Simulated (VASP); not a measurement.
Input of a VASP 6.6.1 run:

INCAR

```
SYSTEM = TiSi10N16
PREC     = Accurate       ! precision mode
ENCUT    = 520            ! plane-wave cutoff, eV
EDIFF    = 1E-6           ! SCF threshold, eV
ISMEAR   = -1             ! smearing method
SIGMA    = 0.01           ! smearing width, eV
LREAL    = .False.        ! projectors in reciprocal space
LASPH    = .True.         ! aspherical terms in the spheres
NELM     = 120            ! most SCF steps
ALGO     = Normal         ! electronic algorithm
ISIF     = 2              ! what is computed and relaxed
LWAVE    = .False.        ! write WAVECAR
LCHARG   = .False.        ! write CHGCAR
GGA      = PS             ! functional
NELECT   = 136.0        
NBANDS   = 85             ! bands
GGA_COMPAT= .False.
```

The input KPOINTS:

```
Automatic mesh
0
Gamma
  1 1 1
  0.25 0.25 0.25
```

File POSCAR:

```
TiSi10N16
1.0
    7.6633883300      0.0000000000      0.0000000000
   -3.8316941700      6.6366889800      0.0000000000
    0.0000000000      0.0000000000      5.8522780000
Si Ti N
10 1 16
Direct
    0.2405845400      0.8431155000      0.3963577500
    0.8381487600      0.6034621200      0.1363060500
    0.1702160500      0.4000671000      0.3588481100
    0.5256611100      0.6350961000      0.3654199200
    0.7683791800      0.1696784200      0.1385607300
    0.2306179100      0.8280216500      0.8787315300
    0.8188995300      0.5843368900      0.6394940900
    0.1686817100      0.4095394200      0.8578758300
    0.5896701900      0.7655679200      0.8719410300
    0.7537873000      0.1730912500      0.6210893200
    0.4419085300      0.2346507300     -0.0007327900
    0.3175873500      0.6643314200      0.3814490300
    0.7008663300      0.3519051300      0.1498144600
    0.9712686200      0.6826460400      0.3919326400
    0.2879399800      0.9615591400      0.1315525300
    0.6796558600      0.7056369400      0.1184693300
    0.3758000500      0.3757941400      0.3125914700
    0.0277867700      0.3222878200      0.1091857000
    0.6973087800      0.0338138000      0.3792478200
    0.3307869300      0.6690056600      0.8843793700
    0.6752502700      0.3372569200      0.6805799800
    0.9713003000      0.6799733900      0.8835074700
    0.3003840400      0.9678435900      0.6443476900
    0.6659028600      0.6951481700      0.6248016500
    0.3279967400      0.3299224300      0.8263477000
    0.0226405700      0.3267892700      0.6086682200
    0.6975514700      0.0270376400      0.8795162100
```

Potentials or basis: VASP PAW PBE potentials, release 64 (Si, Ti_sv, N).

Run with:

```sh
$ cat potpaw_PBE.64/Si/POTCAR potpaw_PBE.64/Ti_sv/POTCAR potpaw_PBE.64/N/POTCAR > POTCAR
$ mpirun -np 1 vasp_std > vasp.out
```

Problem. What does it give for the largest force?

Solution. 0.222 eV/Å.

Forces on the atoms (eV/Å):
```
Si   0.043 -0.096 -0.081
Si   0.013  0.023  0.025
Si  -0.074  0.069 -0.026
Si   0.036  0.107  0.046
Si   0.031  0.037 -0.089
Si  -0.069 -0.048  0.079
Si  -0.005 -0.017 -0.021
Si  -0.060  0.077  0.011
Si   0.012 -0.130  0.030
Si   0.069  0.066  0.050
Ti   0.173  0.070 -0.121
N   -0.112  0.004 -0.001
N   -0.160 -0.047 -0.083
N    0.113  0.020 -0.037
N    0.021 -0.036  0.018
N   -0.017 -0.026  0.017
N    0.013 -0.051 -0.104
N   -0.058 -0.036  0.073
N   -0.046 -0.018  0.016
N    0.013 -0.040  0.051
N   -0.032 -0.061  0.058
N    0.089  0.032 -0.020
N    0.032  0.034  0.023
N   -0.028 -0.057  0.042
N    0.157  0.019  0.048
N   -0.104 -0.048  0.028
N   -0.050  0.151 -0.032
```

Caveat: the cell carries a net charge on a neutralising background, which shifts energy and pressure; the PAW data sets were made with another functional, which shifts forces and pressure a little.

The PBEsol single point behind this (27 atoms in its input) needed 4.3 min of wall time on one MPI rank of Intel Xeon (Emerald Rapids). The host was shared, so the time is rough.
